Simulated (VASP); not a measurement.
# Sn (Pm-3m) in VASP: single point with PBEsol

Aim: the single point of Sn with PBEsol.

Everything below comes from runs of VASP 6.6.1. Logs are shortened: lines on timing, memory, paths and dates and some standing lists are left out, and cuts for length are marked.

### Step 1. The cell of the first run

It takes space group Pm-3m (No. 221, cubic). The conventional cell has a = 5.003 Å, b = 5.003 Å, c = 5.003 Å, α = 90.00°, β = 90.00°, γ = 90.00°.

### Step 2. Single point, PBEsol

The input, INCAR:

```
ALGO = Normal
EDIFF = 1E-6
ENCUT = 500
GGA = PS
GGA_COMPAT = F
ISIF = 2
ISMEAR = 1
LASPH = T
LCHARG = T
LELF = T
LREAL = F
LVHAR = T
LWAVE = F
NBANDS = 13
NELM = 120
PREC = Accurate
SIGMA = 0.01
```

The input, KPOINTS:

```
k-points
0
Gamma
  5 5 5
```

The input, POSCAR:

```
Sn
1.0
    5.0026900000      0.0000000000      0.0000000000
    0.0000000000      5.0026900000      0.0000000000
    0.0000000000      0.0000000000      5.0026900000
Sn
1
Direct
    0.0000000000      0.0000000000      0.0000000000
```

Potentials or basis: VASP PAW PBE potentials, release 64 (Sn_d).

Command:

```
> cat potpaw_PBE.64/Sn_d/POTCAR > POTCAR
> mpirun -np 1 vasp_std > vasp.out
```

OUTCAR:

```text
EDIFF = 1E-6
   ENCUT = 500
   GGA = PS
   ISIF = 2
   ISMEAR = 1
   LASPH = T
   LREAL = F
   NELM = 120
   PREC = Accurate

 ion  position               nearest neighbor table
   1  0.000  0.000  0.000-

  LATTYP: Found a simple cubic cell.
 ALAT       =     5.0026900000

  Lattice vectors:

 A1 = (   5.0026900000,   0.0000000000,   0.0000000000)
 A2 = (   0.0000000000,   5.0026900000,   0.0000000000)
 A3 = (   0.0000000000,   0.0000000000,   5.0026900000)

Analysis of symmetry for initial positions (statically):
=====================================================================
 Subroutine PRICEL returns:
 Original cell was already a primitive cell.

 Routine SETGRP: Setting up the symmetry group for a
 simple cubic supercell.

 Subroutine GETGRP returns: Found 48 space group operations
 (whereof 48 operations were pure point group operations)
 out of a pool of 48 trial point group operations.

The static configuration has the point symmetry O_h .

Analysis of symmetry for dynamics (positions and initial velocities):
=====================================================================
 Subroutine PRICEL returns:
 Original cell was already a primitive cell.

 Routine SETGRP: Setting up the symmetry group for a
 simple cubic supercell.

 Subroutine GETGRP returns: Found 48 space group operations
 (whereof 48 operations were pure point group operations)
 out of a pool of 48 trial point group operations.

The dynamic configuration has the point symmetry O_h .

 Subroutine INISYM returns: Found 48 space group operations
 (whereof 48 operations are pure point group operations),
 and found     1 'primitive' translations

----------------------------------------------------------------------------------------

                                     Primitive cell

  volume of cell :     125.2019

  direct lattice vectors                    reciprocal lattice vectors
     5.002690000  0.000000000  0.000000000     0.199892458  0.000000000  0.000000000
     0.000000000  5.002690000  0.000000000     0.000000000  0.199892458  0.000000000
     0.000000000  0.000000000  5.002690000     0.000000000  0.000000000  0.199892458

  length of vectors
     5.002690000  5.002690000  5.002690000     0.199892458  0.199892458  0.199892458

  position of ions in fractional coordinates (direct lattice)
     0.000000000  0.000000000  0.000000000

  ion indices of the primitive-cell ions
   primitive index   ion index
                 1           1

----------------------------------------------------------------------------------------

 KPOINTS: k-points

Automatic generation of k-mesh.
 Grid dimensions read from file:
 generate k-points for:    5    5    5

 Generating k-lattice:

  Cartesian coordinates                     Fractional coordinates (reciprocal lattice)
     0.039978492  0.000000000  0.000000000     0.200000000  0.000000000  0.000000000
     0.000000000  0.039978492  0.000000000     0.000000000  0.200000000  0.000000000
     0.000000000  0.000000000  0.039978492     0.000000000  0.000000000  0.200000000

  Length of vectors
     0.039978492  0.039978492  0.039978492

  Shift w.r.t. Gamma in fractional coordinates (k-lattice)
     0.000000000  0.000000000  0.000000000

 Subroutine IBZKPT returns following result:
 ===========================================

 Found     10 irreducible k-points:

 Following reciprocal coordinates:
            Coordinates               Weight
  0.000000  0.000000  0.000000      1.000000
  0.200000  0.000000  0.000000      6.000000
  0.400000  0.000000  0.000000      6.000000
  0.200000  0.200000  0.000000     12.000000
  0.400000  0.200000  0.000000     24.000000
  0.400000  0.400000  0.000000     12.000000
  0.200000  0.200000  0.200000      8.000000
  0.400000  0.200000  0.200000     24.000000
  0.400000  0.400000  0.200000     24.000000
  0.400000  0.400000  0.400000      8.000000
   k-points           NKPTS =     10   k-points in BZ     NKDIM =     10   number of bands    NBANDS=     13
   number of dos      NEDOS =    301   number of ions     NIONS =      1
   total plane-waves  NPLWV =  46656
   dimension x,y,z NGX =    36 NGY =   36 NGZ =   36
   dimension x,y,z NGXF=    72 NGYF=   72 NGZF=   72
   ions per type =               1
   NGX,Y,Z   is equivalent  to a cutoff of  11.96, 11.96, 11.96 a.u.
   NGXF,Y,Z  is equivalent  to a cutoff of  23.93, 23.93, 23.93 a.u.
 SYSTEM =  unknown system
   PREC   = accura    normal or accurate (medium, high low for compatibility)
   ISTART =      0    job   : 0-new  1-cont  2-samecut
   ICHARG =      2    charge: 1-file 2-atom 10-const
   ISPIN  =      1    spin polarized calculation?
   LNONCOLLINEAR =      F non collinear calculations
   LSORBIT =      F    spin-orbit coupling
   LASPH  =      T    aspherical Exc in radial PAW
   ENCUT  =  500.0 eV  36.75 Ry    6.06 a.u.   9.12  9.12  9.12*2*pi/ulx,y,z
   NELM   =    120;   NELMIN=  2; NELMDL= -5     # of ELM steps
   EDIFF  = 0.1E-05   stopping-criterion for ELM
   LREAL  =      F    real-space projection
   EDIFFG = 0.1E-04   stopping-criterion for IOM
   NSW    =      0    number of steps for IOM
   IBRION =     -1    ionic relax: 0-MD 1-quasi-New 2-CG
   NFREE  =      0    steps in history (QN), initial steepest desc. (CG)
   ISIF   =      2    stress and relaxation
   ISYM   =      2    0-nonsym 1-usesym 2-fastsym
   POTIM  = 0.5000    time-step for ionic-motion
   TEBEG  =    0.0;   TEEND  =   0.0 temperature during run
   PSTRESS=    0.0 pullay stress
   NELECT =      14.0000    total number of electrons
   NUPDOWN=      -1.0000    fix difference up-down
   EMIN   =  10.00;   EMAX   =-10.00  energy-range for DOS
   EFERMI =   0.00;   METHOD = LEGACY
   ISMEAR =     1;   SIGMA  =   0.01  broadening in eV -4-tet -1-fermi 0-gaus
   EFERMI_NEDOS =   21; number of points for ismear=-14 and -15
   IALGO  =     38    algorithm
   IMIX   =      4    mixing-type and parameters
     AMIX     =   0.40;   BMIX     =  1.00
     AMIX_MAG =   1.60;   BMIX_MAG =  1.00
  volume/ion in A,a.u.               =     125.20       844.90
  Fermi-wavevector in a.u.,A,eV,Ry     =   0.788704  1.490434  8.463554  0.622054
  Thomas-Fermi vector in A             =   1.893699
   LORBIT       =      0    0 simple, 1 ext, 2 COOP (PROOUT), +10 PAW based schemes
   GGA     = PS    functional components
   LHFCALC =     F    Hartree Fock is set to
   AEXX    =    0.0000 exact exchange contribution
   IVDW    =     0    specifies the selected vdW correction
   LEPSILON=     F    determine dielectric tensor
   LRPA    =     F    only Hartree local field effects (RPA)
 non-spin polarized calculation
 Methfessel and Paxton  Order N= 1 SIGMA  =   0.01
  energy-cutoff  :      500.00
  volume of cell :      125.20
 maximum number of plane-waves:      3191
   NGX = 19   NGY = 19   NGZ = 19

 number of electron      13.9999992 magnetization

 Free energy of the ion-electron system (eV)
  ---------------------------------------------------
  ext. energy  EPLUGINS =         0.00000000
  ---------------------------------------------------
  free energy    TOTEN  =        -1.21981632 eV

  energy without entropy =       -1.21980556  energy(sigma->0) =       -1.21981273

 E-fermi :  -1.5673     XC(G=0):  -4.8525

 val. band max:       -1.5742541880   @ k =   0.4000   0.4000   0.2000
 cond. band min:      -1.4565857838   @ k =   0.4000   0.4000   0.4000
 fundamental gap:      0.1176684041
 Fermi energy:        -1.5672980444

 k-point     1 :       0.0000    0.0000    0.0000
  band No.  band energies     occupation
      1     -23.4714      2.00000
      2     -23.4714      2.00000
      3     -23.4714      2.00000
      4     -23.4711      2.00000
      5     -23.4711      2.00000
      6      -8.3269      2.00000
      7      -0.4934      0.00000
      8      -0.4934      0.00000
      9      -0.4934      0.00000
     10       1.5750      0.00000
     11       3.7781      0.00000
     12       3.7781      0.00000
     13       7.9198      0.00000

 k-point     2 :       0.2000    0.0000    0.0000
  band No.  band energies     occupation
      1     -23.4715      2.00000
      2     -23.4715      2.00000
      3     -23.4714      2.00000
      4     -23.4710      2.00000
      5     -23.4705      2.00000
      6      -8.2724      2.00000
      7      -1.2224      0.00000
      8      -0.4288      0.00000
      9      -0.4288      0.00000
     10       2.1282      0.00000
     11       3.9573      0.00000
     12       4.4896      0.00000
     13       6.7457      0.00000

 k-point     3 :       0.4000    0.0000    0.0000
  band No.  band energies     occupation
      1     -23.4717      2.00000
      2     -23.4717      2.00000
      3     -23.4714      2.00000
      4     -23.4710      2.00000
      5     -23.4697      2.00000
      6      -8.1783      2.00000
      7      -1.9904      2.00000
      8      -0.3166      0.00000
      9      -0.3166      0.00000
     10       2.8451      0.00000
     11       4.3681      0.00000
     12       4.4544      0.00000
     13       5.8233      0.00000

 k-point     4 :       0.2000    0.2000    0.0000
  band No.  band energies     occupation
      1     -23.4716      2.00000
      2     -23.4715      2.00000
      3     -23.4715      2.00000
      4     -23.4708      2.00000
      5     -23.4703      2.00000
      6      -8.2189      2.00000
      7      -1.2082      0.00000
      8      -1.0432      0.00000
      9      -0.3662      0.00000
     10       2.6596      0.00000
     11       4.2553      0.00000
     12       4.8849      0.00000
     13       5.5028      0.00000

 k-point     5 :       0.4000    0.2000    0.0000
  band No.  band energies     occupation
      1     -23.4718      2.00000
      2     -23.4717      2.00000
      3     -23.4715      2.00000
      4     -23.4707      2.00000
      5     -23.4696      2.00000
      6      -8.1269      2.00000
      7      -1.8859      2.00000
      8      -0.9572      0.00000
      9      -0.2578      0.00000
     10       3.2497      0.00000
     11       3.7711      0.00000
     12       5.1250      0.00000
     13       5.6648      0.00000

 k-point     6 :       0.4000    0.4000    0.0000
  band No.  band energies     occupation
      1     -23.4720      2.00000
      2     -23.4717      2.00000
      3     -23.4717      2.00000
      4     -23.4704      2.00000
      5     -23.4691      2.00000
      6      -8.0386      2.00000
      7      -1.7087      2.00000
      8      -1.6655      2.00000
      9      -0.1566      0.00000
     10       2.5705      0.00000
     11       4.1468      0.00000
     12       5.8528      0.00000
     13       5.9514      0.00000

 k-point     7 :       0.2000    0.2000    0.2000
  band No.  band energies     occupation
      1     -23.4716      2.00000
      2     -23.4716      2.00000
      3     -23.4716      2.00000
      4     -23.4703      2.00000
      5     -23.4703      2.00000
      6      -8.1665      2.00000
      7      -1.1791      0.00000
      8      -0.9629      0.00000
      9      -0.9629      0.00000
     10       3.1399      0.00000
     11       4.8344      0.00000
     12       4.8344      0.00000
     13       5.3701      0.00000

 k-point     8 :       0.4000    0.2000    0.2000
  band No.  band energies     occupation
      1     -23.4718      2.00000
      2     -23.4718      2.00000
      3     -23.4716      2.00000
      4     -23.4703      2.00000
      5     -23.4695      2.00000
      6      -8.0764      2.00000
      7      -1.7852      2.00000
      8      -0.9318      0.00000
      9      -0.8196      0.00000
     10       3.3369      0.00000
     11       4.3403      0.00000
     12       4.3950      0.00000
     13       5.6441      0.00000

 k-point     9 :       0.4000    0.4000    0.2000
  band No.  band energies     occupation
      1     -23.4720      2.00000
      2     -23.4718      2.00000
      3     -23.4718      2.00000
      4     -23.4699      2.00000
      5     -23.4691      2.00000
      6      -7.9897      2.00000
      7      -1.6154      2.00000
      8      -1.5743      1.91667
      9      -0.7335      0.00000
     10       2.7593      0.00000
     11       4.2623      0.00000
     12       4.4687      0.00000
     13       5.5749      0.00000

 k-point    10 :       0.4000    0.4000    0.4000
  band No.  band energies     occupation
      1     -23.4720      2.00000
      2     -23.4720      2.00000
      3     -23.4720      2.00000
      4     -23.4690      2.00000
      5     -23.4690      2.00000
      6      -7.9062      2.00000
      7      -1.4566     -0.00000
      8      -1.4085     -0.00000
      9      -1.4085     -0.00000
     10       3.1008      0.00000
     11       3.4587      0.00000
     12       3.4587      0.00000
     13       5.3713      0.00000

------------------------ aborting loop because EDIFF is reached ----------------------------------------

  FORCE on cell =-STRESS in cart. coord.  units (eV):
  Direction    XX          YY          ZZ          XY          YZ          ZX
  --------------------------------------------------------------------------------------
  -------------------------------------------------------------------------------------
  Total       -1.7708002     -1.7708002     -1.7708002      0.0000000     -0.0000000     -0.0000000
  in kB      -22.6604936    -22.6604936    -22.6604936      0.0000000     -0.0000000     -0.0000000
  external PRESSURE =     -22.6604936 kB  Pullay stress =       0.0000000 kB

 VOLUME and BASIS-vectors are now :
 -----------------------------------------------------------------------------
  energy-cutoff  :      500.00
  volume of cell :      125.20
      direct lattice vectors                 reciprocal lattice vectors
     5.002690000  0.000000000  0.000000000     0.199892458  0.000000000  0.000000000
     0.000000000  5.002690000  0.000000000     0.000000000  0.199892458  0.000000000
     0.000000000  0.000000000  5.002690000     0.000000000  0.000000000  0.199892458

 POSITION                                       TOTAL-FORCE (eV/Angst)
 -----------------------------------------------------------------------------------
      0.00000      0.00000      0.00000         0.000000      0.000000      0.000000
 -----------------------------------------------------------------------------------
    total drift:                                0.000000     -0.000000     -0.000000

  FREE ENERGIE OF THE ION-ELECTRON SYSTEM (eV)
  ---------------------------------------------------
  free  energy   TOTEN  =        -1.2198163202 eV

  energy  without entropy=       -1.2198055564  energy(sigma->0) =       -1.21981273
```

Wall time 7.5 s (1 thread of Intel Xeon 6975P-C (Granite Rapids), shared host); peak memory 0.2 GiB.

Results:

- Free energy: -1.2198 eV
- Pressure: -2.3 GPa
- Band gap on the k mesh: zero (band 7 reaches -0.49 eV, above the bottom of band 8 at -1.67 eV)

Caveat: the PAW data sets were made with another functional, which shifts forces and pressure a little; spin-orbit coupling is left out, which moves the levels of the heavy elements.
